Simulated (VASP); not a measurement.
# Sb5Se (P6/mmm) in VASP: further runs, part 2 of 2

VASP 6.6.1.

## 3. Relaxation of cell and atoms, PBE

This run uses another cell than the first one, of 31.97 Å³/atom.

The input, INCAR:

```
SYSTEM = Sb5Se
ALGO = Fast
EDIFF = 1E-7
EDIFFG = -0.01
ENCUT = 600
GGA = PE
IBRION = 2
ISIF = 3
ISMEAR = 0
LASPH = .True.
LCHARG = .False.
LREAL = .False.
LWAVE = .False.
NELM = 80
NSW = 100
PREC = Accurate
SIGMA = 0.1
```

The input, KPOINTS:

```
k-points
0
Gamma
  6 6 8
  0 0 0
```

The input, POSCAR:

```
Sb5Se
1.0
    6.4248273100      0.0000000000      0.0000000000
   -3.2124136600      5.5640636700      0.0000000000
    0.0000000000      0.0000000000      5.3663101100
Sb Se
5 1
Direct
    0.3333333300      0.6666666700      0.0000000000
    0.6666666700      0.3333333300      0.0000000000
    0.5000000000      0.0000000000      0.5000000000
    0.5000000000      0.5000000000      0.5000000000
    0.0000000000      0.5000000000      0.5000000000
    0.0000000000      0.0000000000      0.0000000000
```

Potentials or basis: VASP PAW PBE potentials, release 64 (Sb, Se).

Launch:

```console
cat potpaw_PBE.64/Sb/POTCAR potpaw_PBE.64/Se/POTCAR > POTCAR
mpirun -np 1 vasp_std > vasp.out
```

OUTCAR:

```text
SYSTEM = Sb5Se
   EDIFF = 1E-7
   EDIFFG = -0.01
   ENCUT = 600
   GGA = PE
   IBRION = 2
   ISIF = 3
   ISMEAR = 0
   LASPH = .True.
   LREAL = .False.
   NELM = 80
   NSW = 100
   PREC = Accurate

 ion  position               nearest neighbor table
   1  0.333  0.667  0.000-   5 3.26   5 3.26   3 3.26   3 3.26   4 3.26   4 3.26   2 3.71   2 3.71
                             2 3.71
   2  0.667  0.333  0.000-   5 3.26   5 3.26   3 3.26   3 3.26   4 3.26   4 3.26   1 3.71   1 3.71
                             1 3.71
   3  0.500  0.000  0.500-   5 3.21   5 3.21   4 3.21   4 3.21   1 3.26   2 3.26   1 3.26   2 3.26

   4  0.500  0.500  0.500-   5 3.21   5 3.21   3 3.21   3 3.21   1 3.26   2 3.26   1 3.26   2 3.26

   5  0.000  0.500  0.500-   4 3.21   4 3.21   3 3.21   3 3.21   1 3.26   2 3.26   1 3.26   2 3.26

   6  0.000  0.000  0.000-

  LATTYP: Found a hexagonal cell.
 ALAT       =     6.4248273100
 C/A-ratio  =     0.8352458130

  Lattice vectors:

 A1 = (   6.4248273100,   0.0000000000,   0.0000000000)
 A2 = (  -3.2124136600,   5.5640636700,   0.0000000000)
 A3 = (   0.0000000000,   0.0000000000,   5.3663101100)

Analysis of symmetry for initial positions (statically):
=====================================================================
[... 193 lines left out ...]
  external PRESSURE =     -33.8910517 kB  Pullay stress =       0.0000000 kB
[... 101 lines left out ...]
  FREE ENERGIE OF THE ION-ELECTRON SYSTEM (eV)
  ---------------------------------------------------
  free  energy   TOTEN  =       -21.8464442511 eV

  energy  without entropy=      -21.8305543540  energy(sigma->0) =      -21.83849930

[... ionic steps 4 to 7 ...]

--------------------------------------- Ionic step        8  -------------------------------------------

 number of electron      30.9999998 magnetization

------------------------ aborting loop because EDIFF is reached ----------------------------------------
[... 75 lines left out ...]
--------------------------------------- Ionic step       10  -------------------------------------------

 number of electron      30.9999998 magnetization

 Free energy of the ion-electron system (eV)
  ---------------------------------------------------
  ext. energy  EPLUGINS =         0.00000000
  ---------------------------------------------------
  free energy    TOTEN  =       -21.98253244 eV

  energy without entropy =      -21.96348255  energy(sigma->0) =      -21.97300750

 E-fermi :   6.4123     XC(G=0):  -9.5755

 val. band max:        6.3932765748   @ k =   0.3333   0.0000   0.0000
 cond. band min:       6.4194962221   @ k =   0.5000  -0.0000   0.5000
 fundamental gap:      0.0262196473
 Fermi energy:         6.4122792152

 k-point     1 :       0.0000    0.0000    0.0000
  band No.  band energies     occupation
      1      -6.5054      2.00000
      2      -4.9447      2.00000
      3      -2.3061      2.00000
      4      -2.1984      2.00000
      5      -1.3962      2.00000
      6      -1.3962      2.00000
[... 505 lines left out ...]
      6      -1.4345      2.00000
[... 11 lines left out ...]
     18       7.7109      0.00000
     19       7.8110      0.00000

 [... further k-points ...]
[... 5 lines left out ...]
  --------------------------------------------------------------------------------------
  -------------------------------------------------------------------------------------
  Total       -0.0473597     -0.0473597      0.0382129      0.0000000      0.0000000      0.0000000
  in kB       -0.4323146     -0.4323146      0.3488196      0.0000000      0.0000000      0.0000000
  external PRESSURE =      -0.1719365 kB  Pullay stress =       0.0000000 kB
[... 21 lines left out ...]
  FREE ENERGIE OF THE ION-ELECTRON SYSTEM (eV)
  ---------------------------------------------------
  free  energy   TOTEN  =       -21.9825324403 eV

  energy  without entropy=      -21.9634825528  energy(sigma->0) =      -21.97300750

 reached required accuracy - stopping structural energy minimisation
```

OSZICAR:

```text
N       E                     dE             d eps       ncg     rms          rms(c)
DAV:   1     0.176859685710E+03    0.17686E+03   -0.11411E+04  1330   0.144E+03
DAV:   2    -0.638884936126E+01   -0.18325E+03   -0.17898E+03  1658   0.213E+02
DAV:   3    -0.217826459521E+02   -0.15394E+02   -0.14528E+02  1678   0.622E+01
[... 121 lines left out ...]
RMM:   3    -0.219825367430E+02    0.34197E-04   -0.78655E-05  1366   0.448E-02    0.125E-02
RMM:   4    -0.219825316615E+02    0.50815E-05   -0.30826E-05  1403   0.243E-02    0.459E-03
RMM:   5    -0.219825321727E+02   -0.51124E-06   -0.55634E-06  1429   0.115E-02    0.269E-03
RMM:   6    -0.219825324132E+02   -0.24048E-06   -0.12855E-06  1220   0.528E-03    0.778E-04
RMM:   7    -0.219825324403E+02   -0.27085E-07   -0.25207E-07   829   0.253E-03
  10 F= -.21982532E+02 E0= -.21973007E+02  d E =-.197611E-03
```

CONTCAR:

```text
Sb5Se
   1.00000000000000
     6.0032802614296656    0.0000000003749123    0.0000000000000000
    -3.0016401350620878    5.1989932159587102    0.0000000000000000
     0.0000000000000000    0.0000000000000000    5.6235664285458178
  Sb              Se
     5     1
Direct
     0.3333333300000021    0.6666666699999979    0.0000000000000000
     0.6666666699999979    0.3333333300000021    0.0000000000000000
     0.5000000000000000    0.0000000000000000    0.5000000000000000
     0.5000000000000000    0.5000000000000000    0.5000000000000000
     0.0000000000000000    0.5000000000000000    0.5000000000000000
     0.0000000000000000    0.0000000000000000    0.0000000000000000

  0.00000000E+00  0.00000000E+00  0.00000000E+00
  0.00000000E+00  0.00000000E+00  0.00000000E+00
  0.00000000E+00  0.00000000E+00  0.00000000E+00
  0.00000000E+00  0.00000000E+00  0.00000000E+00
  0.00000000E+00  0.00000000E+00  0.00000000E+00
  0.00000000E+00  0.00000000E+00  0.00000000E+00
```

Run time: 39 min. Hardware: 1 thread of Oxide Virtual Turin-like, shared host; peak memory 0.45 GiB.

Results:

```
Free energy                           : -21.9825 eV
Relaxed volume                        : 29.25 Å³/atom
Relaxed cell                          : a = 6.003 Å, b = 6.003 Å, c = 5.624 Å, α = 90.00°, β = 90.00°, γ = 120.00°
Space group after relaxing (to 0.1 Å) : P6/mmm (No. 191)
Energy gained by relaxing             : 68.4 meV/atom
Ionic steps                           : 10
Pressure after relaxing               : 0.0 GPa
Band gap on the k mesh                : zero (an odd number of electrons rules out a gap without spin polarisation)
```

Stress tensor (GPa, compression positive):
```
-0.04  0.00  0.00
 0.00 -0.04  0.00
 0.00  0.00  0.03
```

The path:
| step | energy change (eV) | largest force (eV/Å) | pressure (GPa) | volume (Å³) |
| --- | --- | --- | --- | --- |
| 1 | 0.0000 | 0.0000 | -3.39 | 191.84 |
| 2 | -0.2740 | 0.0000 | 0.80 | 173.59 |
| 3 | -0.2743 | 0.0000 | 0.95 | 173.13 |
| 4 | -0.3747 | 0.0000 | 0.89 | 172.68 |
| 5 | -0.3741 | 0.0000 | 1.35 | 171.64 |
| 6 | -0.4002 | 0.0000 | 1.01 | 172.22 |
| 7 | -0.4065 | 0.0000 | -0.60 | 177.47 |
| 8 | -0.4102 | 0.0000 | 0.00 | 175.45 |
| 9 | -0.4102 | 0.0000 | -0.02 | 175.51 |
| 10 | -0.4104 | 0.0000 | -0.02 | 175.52 |

Final structure:
```xyz
6
Lattice="6.0033 0.0000 0.0000 -3.0016 5.1990 0.0000 0.0000 0.0000 5.6236" Properties=species:S:1:pos:R:3 pbc="T T T"
Sb    0.0000    3.4660    0.0000
Sb    3.0016    1.7330    0.0000
Sb    3.0016    0.0000    2.8118
Sb    1.5008    2.5995    2.8118
Sb   -1.5008    2.5995    2.8118
Se    0.0000    0.0000    0.0000
```

Caveat: spin-orbit coupling is left out, which moves the levels of the heavy elements; an odd number of electrons without spin polarisation forces a metal; a magnetic or distorted state may lie lower.

## 4. Relaxation of cell and atoms, PBE

This run uses another cell than the first one, of 31.97 Å³/atom.

The input, INCAR:

```
PREC = Accurate ; ENCUT = 600
EDIFF = 1E-6 ; ISMEAR = -1
SIGMA = 0.1 ; LREAL = F
LASPH = T ; NELM = 80
ALGO = Fast ; ISIF = 3
LWAVE = F ; LCHARG = F
GGA = PE ; IBRION = 2
NSW = 100 ; EDIFFG = -0.01
```

The input, KPOINTS:

```
regular mesh
0
Gamma
  6 6 8
```

POSCAR is that of step 3.

Potentials or basis: VASP PAW PBE potentials, release 64 (Sb, Se).

Launch:

```console
cat potpaw_PBE.64/Sb/POTCAR potpaw_PBE.64/Se/POTCAR > POTCAR
mpirun -np 1 vasp_std > vasp.out
```

OUTCAR:

```text
PREC = Accurate
   ENCUT = 600
   EDIFF = 1E-6
   ISMEAR = -1
   LREAL = F
   LASPH = T
   NELM = 80
   ISIF = 3
   GGA = PE
   IBRION = 2
   NSW = 100
   EDIFFG = -0.01

 ion  position               nearest neighbor table
   1  0.333  0.667  0.000-   5 3.26   5 3.26   3 3.26   3 3.26   4 3.26   4 3.26   2 3.71   2 3.71
                             2 3.71
   2  0.667  0.333  0.000-   5 3.26   5 3.26   3 3.26   3 3.26   4 3.26   4 3.26   1 3.71   1 3.71
                             1 3.71
   3  0.500  0.000  0.500-   5 3.21   5 3.21   4 3.21   4 3.21   1 3.26   2 3.26   1 3.26   2 3.26

   4  0.500  0.500  0.500-   5 3.21   5 3.21   3 3.21   3 3.21   1 3.26   2 3.26   1 3.26   2 3.26

   5  0.000  0.500  0.500-   4 3.21   4 3.21   3 3.21   3 3.21   1 3.26   2 3.26   1 3.26   2 3.26

   6  0.000  0.000  0.000-

  LATTYP: Found a hexagonal cell.
 ALAT       =     6.4248273100
 C/A-ratio  =     0.8352458130

  Lattice vectors:

 A1 = (   6.4248273100,   0.0000000000,   0.0000000000)
 A2 = (  -3.2124136600,   5.5640636700,   0.0000000000)
 A3 = (   0.0000000000,   0.0000000000,   5.3663101100)

Analysis of symmetry for initial positions (statically):
=====================================================================
 Subroutine PRICEL returns:
 Original cell was already a primitive cell.

 Routine SETGRP: Setting up the symmetry group for a
[... 295 lines left out ...]

[... ionic steps 4 to 7 ...]

--------------------------------------- Ionic step        8  -------------------------------------------

 number of electron      30.9999999 magnetization

------------------------ aborting loop because EDIFF is reached ----------------------------------------
[... 75 lines left out ...]
--------------------------------------- Ionic step       10  -------------------------------------------

 number of electron      30.9999999 magnetization

 Free energy of the ion-electron system (eV)
  ---------------------------------------------------
  ext. energy  EPLUGINS =         0.00000000
  ---------------------------------------------------
  free energy    TOTEN  =       -22.03619895 eV

  energy without entropy =      -21.90625902  energy(sigma->0) =      -21.97122899

 E-fermi :   6.3747     XC(G=0):  -9.5658

 val. band max:        6.3572050742   @ k =   0.3333   0.1667   0.1250
 cond. band min:       6.3784041347   @ k =   0.3333   0.0000   0.0000
 fundamental gap:      0.0211990605
 Fermi energy:         6.3747190180

 k-point     1 :       0.0000    0.0000    0.0000
  band No.  band energies     occupation
      1      -6.5167      2.00000
      2      -4.9746      2.00000
      3      -2.3028      2.00000
      4      -2.2418      2.00000
      5      -1.4042      2.00000
      6      -1.4042      2.00000
[... 505 lines left out ...]
      6      -1.4493      2.00000
[... 11 lines left out ...]
     18       7.6660      0.00000
     19       7.8040      0.00000

 [... further k-points ...]

------------------------ aborting loop because EDIFF is reached ----------------------------------------

  FORCE on cell =-STRESS in cart. coord.  units (eV):
  Direction    XX          YY          ZZ          XY          YZ          ZX
  --------------------------------------------------------------------------------------
  -------------------------------------------------------------------------------------
  Total       -0.0408660     -0.0408660      0.0283116      0.0000000      0.0000000      0.0000000
  in kB       -0.3722292     -0.3722292      0.2578767      0.0000000      0.0000000      0.0000000
  external PRESSURE =      -0.1621939 kB  Pullay stress =       0.0000000 kB
[... 21 lines left out ...]
  FREE ENERGIE OF THE ION-ELECTRON SYSTEM (eV)
  ---------------------------------------------------
  free  energy   TOTEN  =       -22.0361989536 eV

  energy  without entropy=      -21.9062590236  energy(sigma->0) =      -21.97122899

 reached required accuracy - stopping structural energy minimisation
```

OSZICAR:

```text
N       E                     dE             d eps       ncg     rms          rms(c)
DAV:   1     0.176831982924E+03    0.17683E+03   -0.11411E+04  1330   0.144E+03
DAV:   2    -0.643122109600E+01   -0.18326E+03   -0.17899E+03  1658   0.213E+02
DAV:   3    -0.218304734384E+02   -0.15399E+02   -0.14554E+02  1678   0.622E+01
DAV:   4    -0.224223012944E+02   -0.59183E+00   -0.54958E+00  1698   0.111E+01
[... 97 lines left out ...]
DAV:   1    -0.220362753501E+02   -0.17836E-03   -0.55586E-03  1430   0.381E-01    0.433E-02
RMM:   2    -0.220362188849E+02    0.56465E-04   -0.19991E-04  1341   0.820E-02    0.219E-02
RMM:   3    -0.220362017048E+02    0.17180E-04   -0.39058E-05  1383   0.318E-02    0.945E-03
RMM:   4    -0.220361986818E+02    0.30229E-05   -0.16919E-05  1430   0.179E-02    0.328E-03
RMM:   5    -0.220361989536E+02   -0.27179E-06   -0.27266E-06   862   0.837E-03
  10 F= -.22036199E+02 E0= -.21971229E+02  d E =-.102052E-03
```

CONTCAR:

```text
Sb5Se
   1.00000000000000
     5.9992522118748051    0.0000000003783133   -0.0000000000000000
    -2.9996261102785780    5.1955048227064706   -0.0000000000000000
     0.0000000000000000   -0.0000000000000000    5.6433545146883466
  Sb              Se
     5     1
Direct
     0.3333333300000021    0.6666666699999979    1.0000000000000000
     0.6666666699999979    0.3333333300000021    0.0000000000000000
     0.5000000000000000    0.0000000000000000    0.5000000000000000
     0.5000000000000000    0.5000000000000000    0.5000000000000000
     0.0000000000000000    0.5000000000000000    0.5000000000000000
     0.0000000000000000    0.0000000000000000    0.0000000000000000

  0.00000000E+00  0.00000000E+00  0.00000000E+00
  0.00000000E+00  0.00000000E+00  0.00000000E+00
  0.00000000E+00  0.00000000E+00  0.00000000E+00
  0.00000000E+00  0.00000000E+00  0.00000000E+00
  0.00000000E+00  0.00000000E+00  0.00000000E+00
  0.00000000E+00  0.00000000E+00  0.00000000E+00
```

Wall time 32 min (1 thread of Oxide Virtual Turin-like, shared host); peak memory 0.45 GiB.

What came out:

* Free energy: -22.0362 eV
* Relaxed volume: 29.32 Å³/atom
* Relaxed cell: a = 5.999 Å, b = 5.999 Å, c = 5.643 Å, α = 90.00°, β = 90.00°, γ = 120.00°
* Space group after relaxing (to 0.1 Å): P6/mmm (No. 191)
* Energy gained by relaxing: 66.6 meV/atom
* Ionic steps: 10
* Pressure after relaxing: 0.0 GPa
* Band gap on the k mesh: zero (an odd number of electrons rules out a gap without spin polarisation)

The path:
| step | energy change (eV) | largest force (eV/Å) | pressure (GPa) | volume (Å³) |
| --- | --- | --- | --- | --- |
| 1 | 0.0000 | 0.0000 | -3.28 | 191.84 |
| 2 | -0.2619 | 0.0000 | 0.71 | 174.17 |
| 3 | -0.2625 | 0.0000 | 0.92 | 173.48 |
| 4 | -0.3593 | 0.0000 | 0.82 | 173.20 |
| 5 | -0.3877 | 0.0000 | 1.03 | 172.62 |
| 6 | -0.3905 | 0.0000 | 0.95 | 172.77 |
| 7 | -0.3955 | 0.0000 | -0.59 | 177.88 |
| 8 | -0.3993 | 0.0000 | 0.01 | 175.83 |
| 9 | -0.3993 | 0.0000 | -0.02 | 175.89 |
| 10 | -0.3994 | 0.0000 | -0.02 | 175.90 |

Final structure:
```
CELL_PARAMETERS angstrom
5.99925 0.00000 0.00000
-2.99963 5.19550 0.00000
0.00000 0.00000 5.64335
ATOMIC_POSITIONS crystal
Sb 0.33333 0.66667 0.00000
Sb 0.66667 0.33333 0.00000
Sb 0.50000 0.00000 0.50000
Sb 0.50000 0.50000 0.50000
Sb 0.00000 0.50000 0.50000
Se 0.00000 0.00000 0.00000
```

Levels at points of the mesh, in eV from the Fermi level:
```
           k point  band 11  band 12  band 13  band 14  band 15  band 16  band 17  band 18  band 19
(0.00, 0.00, 0.00)    -1.89    -1.89    -1.45    -1.45    -1.35    -0.68    -0.42    -0.42     2.82
(0.50, 0.00, 0.00)    -1.82    -1.10    -0.96    -0.76    -0.61    -0.46    -0.26     0.32     1.11
(0.00, 0.00, 0.50)    -3.09    -2.71    -2.71    -1.42    -1.04    -0.38     1.67     2.74     2.74
(0.50, 0.00, 0.50)    -1.38    -0.93    -0.53    -0.47    -0.17     0.03     0.52     0.54     1.09
```

Caveat: spin-orbit coupling is left out, which moves the levels of the heavy elements; an odd number of electrons without spin polarisation forces a metal; a magnetic or distorted state may lie lower.

## 5. The runs side by side

```tsv
task	cell	cutoff (eV)	smearing	gap on the mesh (eV)	pressure (GPa)	relaxed volume (Å³/atom)
single point	a = 6.004, b = 6.004, c = 5.627 Å, angles 90.0, 90.0, 120.0°, 6 atoms	520	fermi-dirac 0.1 eV	none	0.0	-
relaxation of cell and atoms	relaxed from a = 6.425, b = 6.425, c = 5.366 Å, angles 90.0, 90.0, 120.0°, 6 atoms	600	gaussian 0.1 eV	none	0.0	29.25
relaxation of cell and atoms	relaxed from a = 6.425, b = 6.425, c = 5.366 Å, angles 90.0, 90.0, 120.0°, 6 atoms	600	fermi-dirac 0.1 eV	none	0.0	29.32
```

Alike in all rows: level PBE; potentials or basis VASP PAW PBE potentials, release 64 (Sb, Se); no spin polarisation; k mesh 6 × 6 × 8.

Caveats: spin-orbit coupling is left out, which moves the levels of the heavy elements; an odd number of electrons without spin polarisation forces a metal; a magnetic or distorted state may lie lower.

Absolute energies hang on the potentials; compare differences alone.

The gap in the log of VASP goes by the Fermi energy; the results here count the filled bands.